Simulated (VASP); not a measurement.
# BP (R3m) in VASP: a series of runs

The runs below take BP through single point, with PBE.

Program: VASP 6.6.1. These are calculated values, not measurements. Logs are shortened: lines on timing, memory, paths and dates and some standing lists are left out, and cuts for length are marked.

## 1. The cell of the first run

Symmetry: R3m, No. 160, trigonal system. Conventional cell: a = 3.224 Å, b = 3.224 Å, c = 7.799 Å, α = 90.00°, β = 90.00°, γ = 120.00°. B (site symmetry 3m) has 4 P at 1.96 to 1.97 Å within 2.6 Å. Within 2.6 Å of P (site symmetry 3m) lie 4 B at 1.96 to 1.97 Å.

## 2. Single point, PBE (strained cell)

INCAR reads:

```
SYSTEM = BP
PREC = Accurate
ENCUT = 500
EDIFF = 1E-6
ISMEAR = 0
SIGMA = 0.02
LREAL = .False.
LASPH = .True.
NELM = 120
ALGO = Normal
ISIF = 2
LWAVE = .False.
LCHARG = .False.
GGA = PE
NBANDS = 11
GGA_COMPAT = .False.
```

KPOINTS reads:

```
regular mesh
0
Gamma
  9 9 9
  0 0 0
```

POSCAR reads:

```
BP
1.0
   -0.0189514386      2.2609066201      2.2609066201
    2.2609066201     -0.0189514386      2.2609066201
    2.2609066201      2.2609066201     -0.0189514386
B P
1 1
Direct
   -0.0003641245     -0.0003641245     -0.0003641245
    0.2503641245      0.2503641245      0.2503641245
```

Potentials or basis: VASP PAW PBE potentials, release 64 (B, P).

The run is started by

```bash
cat potpaw_PBE.64/B/POTCAR potpaw_PBE.64/P/POTCAR > POTCAR
mpirun -np 1 vasp_std > vasp.out
```

OUTCAR:

```text
SYSTEM = BP
   PREC = Accurate
   ENCUT = 500
   EDIFF = 1E-6
   ISMEAR = 0
   LREAL = .False.
   LASPH = .True.
   NELM = 120
   ISIF = 2
   GGA = PE

 ion  position               nearest neighbor table
   1  1.000  1.000  1.000-   2 1.96   2 1.97   2 1.97   2 1.97
   2  0.250  0.250  0.250-   1 1.96   1 1.97   1 1.97   1 1.97

  LATTYP: Found a trigonal (rhomboedric) cell.
 ALAT       =     3.1974609687
 COS(alpha) =     0.4916004999

  Lattice vectors:

 A1 = (  -0.0189514386,   2.2609066201,   2.2609066201)
 A2 = (   2.2609066201,  -0.0189514386,   2.2609066201)
 A3 = (   2.2609066201,   2.2609066201,  -0.0189514386)

Analysis of symmetry for initial positions (statically):
=====================================================================
 Subroutine PRICEL returns:
 Original cell was already a primitive cell.

 Routine SETGRP: Setting up the symmetry group for a
 trigonal (rhombohedral) supercell.

 Subroutine GETGRP returns: Found  6 space group operations
 (whereof  6 operations were pure point group operations)
 out of a pool of 12 trial point group operations.

The static configuration has the point symmetry C_3v.

Analysis of symmetry for dynamics (positions and initial velocities):
=====================================================================
 Subroutine PRICEL returns:
 Original cell was already a primitive cell.

 Routine SETGRP: Setting up the symmetry group for a
 trigonal (rhombohedral) supercell.

 Subroutine GETGRP returns: Found  6 space group operations
 (whereof  6 operations were pure point group operations)
 out of a pool of 12 trial point group operations.

The dynamic configuration has the point symmetry C_3v.

 Subroutine INISYM returns: Found  6 space group operations
 (whereof  6 operations are pure point group operations),
 and found     1 'primitive' translations

----------------------------------------------------------------------------------------

                                     Primitive cell

  volume of cell :      23.4048

  direct lattice vectors                    reciprocal lattice vectors
    -0.018951439  2.260906620  2.260906620    -0.218388869  0.220234929  0.220234929
     2.260906620 -0.018951439  2.260906620     0.220234929 -0.218388869  0.220234929
     2.260906620  2.260906620 -0.018951439     0.220234929  0.220234929 -0.218388869

  length of vectors
     3.197460969  3.197460969  3.197460969     0.380395249  0.380395249  0.380395249

  position of ions in fractional coordinates (direct lattice)
     0.999635875  0.999635875  0.999635875
     0.250364125  0.250364125  0.250364125

  ion indices of the primitive-cell ions
   primitive index   ion index
                 1           1
                 2           2

----------------------------------------------------------------------------------------

 KPOINTS: regular mesh

Automatic generation of k-mesh.
 Grid dimensions read from file:
 generate k-points for:    9    9    9

 Generating k-lattice:

  Cartesian coordinates                     Fractional coordinates (reciprocal lattice)
    -0.024265430  0.024470548  0.024470548     0.111111111 -0.000000000 -0.000000000
     0.024470548 -0.024265430  0.024470548    -0.000000000  0.111111111 -0.000000000
     0.024470548  0.024470548 -0.024265430    -0.000000000 -0.000000000  0.111111111

  Length of vectors
     0.042266139  0.042266139  0.042266139

  Shift w.r.t. Gamma in fractional coordinates (k-lattice)
     0.000000000  0.000000000  0.000000000

 Subroutine IBZKPT returns following result:
 ===========================================

 Found     85 irreducible k-points:

 Following reciprocal coordinates:
            Coordinates               Weight
  0.000000  0.000000  0.000000      1.000000
  0.111111 -0.000000 -0.000000      6.000000
  0.222222 -0.000000 -0.000000      6.000000
  0.333333 -0.000000 -0.000000      6.000000
  0.444444 -0.000000 -0.000000      6.000000
  0.111111  0.111111 -0.000000      6.000000
[... 16 lines left out ...]
 -0.333333  0.333333  0.000000      6.000000
  0.444444  0.444444  0.000000      6.000000
 [... further k-points ...]
   k-points           NKPTS =     85   k-points in BZ     NKDIM =     85   number of bands    NBANDS=     11
   number of dos      NEDOS =    301   number of ions     NIONS =      2
   total plane-waves  NPLWV =  13824
   dimension x,y,z NGX =    24 NGY =   24 NGZ =   24
   dimension x,y,z NGXF=    48 NGYF=   48 NGZF=   48
   ions per type =               1   1
   NGX,Y,Z   is equivalent  to a cutoff of  12.48, 12.48, 12.48 a.u.
   NGXF,Y,Z  is equivalent  to a cutoff of  24.96, 24.96, 24.96 a.u.
 SYSTEM =  BP
   PREC   = accura    normal or accurate (medium, high low for compatibility)
   ISTART =      0    job   : 0-new  1-cont  2-samecut
   ICHARG =      2    charge: 1-file 2-atom 10-const
   ISPIN  =      1    spin polarized calculation?
   LNONCOLLINEAR =      F non collinear calculations
   LSORBIT =      F    spin-orbit coupling
   LASPH  =      T    aspherical Exc in radial PAW
   ENCUT  =  500.0 eV  36.75 Ry    6.06 a.u.   5.83  5.83  5.83*2*pi/ulx,y,z
   NELM   =    120;   NELMIN=  2; NELMDL= -5     # of ELM steps
   EDIFF  = 0.1E-05   stopping-criterion for ELM
   LREAL  =      F    real-space projection
   EDIFFG = 0.1E-04   stopping-criterion for IOM
   NSW    =      0    number of steps for IOM
   IBRION =     -1    ionic relax: 0-MD 1-quasi-New 2-CG
   NFREE  =      0    steps in history (QN), initial steepest desc. (CG)
   ISIF   =      2    stress and relaxation
   ISYM   =      2    0-nonsym 1-usesym 2-fastsym
   POTIM  = 0.5000    time-step for ionic-motion
   TEBEG  =    0.0;   TEEND  =   0.0 temperature during run
   PSTRESS=    0.0 pullay stress
   NELECT =       8.0000    total number of electrons
   NUPDOWN=      -1.0000    fix difference up-down
   EMIN   =  10.00;   EMAX   =-10.00  energy-range for DOS
   EFERMI =   0.00;   METHOD = LEGACY
   ISMEAR =     0;   SIGMA  =   0.02  broadening in eV -4-tet -1-fermi 0-gaus
   EFERMI_NEDOS =   21; number of points for ismear=-14 and -15
   IALGO  =     38    algorithm
   IMIX   =      4    mixing-type and parameters
     AMIX     =   0.40;   BMIX     =  1.00
     AMIX_MAG =   1.60;   BMIX_MAG =  1.00
  volume/ion in A,a.u.               =      11.70        78.97
  Fermi-wavevector in a.u.,A,eV,Ry     =   1.144643  2.163062 17.826459  1.310208
  Thomas-Fermi vector in A             =   2.281334
   LORBIT       =      0    0 simple, 1 ext, 2 COOP (PROOUT), +10 PAW based schemes
   GGA     = PE    functional components
   LHFCALC =     F    Hartree Fock is set to
   AEXX    =    0.0000 exact exchange contribution
   IVDW    =     0    specifies the selected vdW correction
   LEPSILON=     F    determine dielectric tensor
   LRPA    =     F    only Hartree local field effects (RPA)
 non-spin polarized calculation
 Gauss-broadening in eV      SIGMA  =   0.02
  energy-cutoff  :      500.00
  volume of cell :       23.40
 maximum number of plane-waves:       606
   NGX = 11   NGY = 11   NGZ = 11

 number of electron       8.0000000 magnetization

 Free energy of the ion-electron system (eV)
  ---------------------------------------------------
  ext. energy  EPLUGINS =         0.00000000
  ---------------------------------------------------
  free energy    TOTEN  =       -12.92701539 eV

  energy without entropy =      -12.92701539  energy(sigma->0) =      -12.92701539

 E-fermi :   7.6395     XC(G=0): -10.8996

 val. band max:        7.4820397906   @ k =   0.0000   0.0000   0.0000
 cond. band min:       8.6591871660   @ k =   0.4444   0.4444   0.0000
 fundamental gap:      1.1771473754
 Fermi energy:         7.6394510848

 k-point     1 :       0.0000    0.0000    0.0000
  band No.  band energies     occupation
      1      -8.0328      2.00000
      2       7.3771      2.00000
      3       7.3771      2.00000
      4       7.4820      2.00000
      5      10.7425      0.00000
      6      10.7425      0.00000
      7      10.9382      0.00000
      8      14.7699      0.00000
      9      18.9167      0.00000
     10      19.5370      0.00000
     11      19.5370      0.00000

 k-point     2 :       0.1111   -0.0000   -0.0000
  band No.  band energies     occupation
      1      -7.8123      2.00000
      2       5.8338      2.00000
      3       7.0338      2.00000
      4       7.1200      2.00000
      5      11.2264      0.00000
      6      11.2627      0.00000
      7      11.4276      0.00000
      8      15.3917      0.00000
      9      18.7345      0.00000
     10      18.7925      0.00000
     11      19.5921      0.00000

 k-point     3 :       0.2222   -0.0000   -0.0000
  band No.  band energies     occupation
      1      -7.1621      2.00000
      2       3.1992      2.00000
      3       6.4280      2.00000
      4       6.4972      2.00000
      5      11.4644      0.00000
      6      11.9938      0.00000
      7      12.1459      0.00000
      8      16.7093      0.00000
      9      18.2067      0.00000
     10      18.3637      0.00000
     11      20.4125      0.00000

 k-point     4 :       0.3333   -0.0000   -0.0000
  band No.  band energies     occupation
      1      -6.1358      2.00000
      2       0.6637      2.00000
      3       5.9481      2.00000
      4       5.9998      2.00000
      5      11.3502      0.00000
      6      12.2240      0.00000
      7      12.3488      0.00000
      8      17.5190      0.00000
      9      19.1833      0.00000
     10      19.4165      0.00000
     11      20.8480      0.00000
[... 239 lines left out ...]
 k-point    22 :      -0.4444    0.3333    0.0000
  band No.  band energies     occupation
      1      -3.5016      2.00000
      2      -0.5904      2.00000
      3       1.6255      2.00000
      4       3.9178      2.00000
      5       9.5777      0.00000
      6      12.6543      0.00000
      7      17.0515      0.00000
      8      17.6074      0.00000
      9      20.1314      0.00000
     10      21.3887      0.00000
     11      25.4793      0.00000

 k-point    23 :      -0.3333    0.3333    0.0000
  band No.  band energies     occupation
      1      -3.6600      2.00000
      2      -0.4024      2.00000
      3       1.0874      2.00000
      4       4.4181      2.00000
      5      10.1298      0.00000
      6      15.5026      0.00000
      7      15.9512      0.00000
      8      17.2181      0.00000
      9      17.8445      0.00000
     10      19.2384      0.00000
     11      25.9953      0.00000

 k-point    24 :       0.4444    0.4444    0.0000
  band No.  band energies     occupation
      1      -3.6976      2.00000
      2      -0.5678      2.00000
      3       3.3054      2.00000
      4       3.4445      2.00000
      5       8.6592      0.00000
      6       9.3517      0.00000
      7      19.0902      0.00000
      8      19.1494      0.00000
      9      22.4248      0.00000
     10      23.8442      0.00000
     11      25.6844      0.00000

 [... further k-points ...]

------------------------ aborting loop because EDIFF is reached ----------------------------------------

  FORCE on cell =-STRESS in cart. coord.  units (eV):
  Direction    XX          YY          ZZ          XY          YZ          ZX
  --------------------------------------------------------------------------------------
  -------------------------------------------------------------------------------------
  Total        0.0927322      0.0927322      0.0927322      0.2279604      0.2279604      0.2279604
  in kB        6.3480020      6.3480020      6.3480020     15.6050719     15.6050719     15.6050719
  external PRESSURE =       6.3480020 kB  Pullay stress =       0.0000000 kB

 VOLUME and BASIS-vectors are now :
 -----------------------------------------------------------------------------
  energy-cutoff  :      500.00
  volume of cell :       23.40
      direct lattice vectors                 reciprocal lattice vectors
    -0.018951439  2.260906620  2.260906620    -0.218388869  0.220234929  0.220234929
     2.260906620 -0.018951439  2.260906620     0.220234929 -0.218388869  0.220234929
     2.260906620  2.260906620 -0.018951439     0.220234929  0.220234929 -0.218388869

 POSITION                                       TOTAL-FORCE (eV/Angst)
 -----------------------------------------------------------------------------------
      4.50122      4.50122      4.50122         0.000121      0.000121      0.000121
      1.12736      1.12736      1.12736        -0.000121     -0.000121     -0.000121
 -----------------------------------------------------------------------------------
    total drift:                                0.000009      0.000009      0.000009

  FREE ENERGIE OF THE ION-ELECTRON SYSTEM (eV)
  ---------------------------------------------------
  free  energy   TOTEN  =       -12.9270153869 eV

  energy  without entropy=      -12.9270153869  energy(sigma->0) =      -12.92701539
```

It took 13 s on 1 thread of Intel Xeon (Emerald Rapids), shared host; peak memory 0.14 GiB.

What came out:

```
Free energy            : -12.9270 eV
Pressure               : 0.6 GPa
Band gap on the k mesh : 1.18 eV (least direct gap 3.26 eV)
```

Levels at points of the mesh, in eV from the valence-band top:
| k point | band 1 | band 2 | band 3 | band 4 | band 5 | band 6 | band 7 | band 8 | band 9 |
| --- | --- | --- | --- | --- | --- | --- | --- | --- | --- |
| (0.00, 0.00, 0.00) | -15.51 | -0.10 | -0.10 | 0.00 | 3.26 | 3.26 | 3.46 | 7.29 | 11.43 |

Caveat: the cell differs from its parent crystal (strained cell).

## 3. Single point, PBE (strained cell)

INCAR reads:

```
SYSTEM = BP
  PREC = Accurate
  ENCUT = 500
  EDIFF = 1E-6
  ISMEAR = 0
  SIGMA = 0.02
  LREAL = .FALSE.
  LASPH = .TRUE.
  NELM = 120
  ALGO = Normal
  ISIF = 2
  LWAVE = .FALSE.
  LCHARG = .FALSE.
  GGA = PE
  NBANDS = 11
  GGA_COMPAT = .FALSE.
```

KPOINTS reads:

```
Automatic mesh
0
G
  9 9 9
  0 0 0
```

POSCAR reads:

```
BP
1.0
   -0.0117395400      2.2573006708      2.2573006708
    2.2573006708     -0.0117395400      2.2573006708
    2.2573006708      2.2573006708     -0.0117395400
B P
1 1
Direct
   -0.0002329412     -0.0002329412     -0.0002329412
    0.2502329412      0.2502329412      0.2502329412
```

Potentials or basis: VASP PAW PBE potentials, release 64 (B, P).

The run is started by

```bash
cat potpaw_PBE.64/B/POTCAR potpaw_PBE.64/P/POTCAR > POTCAR
mpirun -np 1 vasp_std > vasp.out
```

It took 11 s on 1 thread of Intel Xeon 8481C, shared host; peak memory 0.15 GiB.

The run converged. Its results:

```yaml
Free_energy: -12.9267 eV
Pressure: 2.2 GPa
Band_gap_on_the_k_mesh: 1.19 eV (least direct gap 3.32 eV)
```

Stress tensor (GPa, compression positive):
```
2.22 0.99 0.99
0.99 2.22 0.99
0.99 0.99 2.22
```

Levels at points of the mesh, in eV from the valence-band top:
```csv
k point,band 1,band 2,band 3,band 4,band 5,band 6,band 7,band 8
"(0.00, 0.00, 0.00)",-15.58,-0.07,-0.07,0.00,3.32,3.32,3.45,7.45
```

Caveat: the cell differs from its parent crystal (strained cell). A k mesh can miss the band edges.
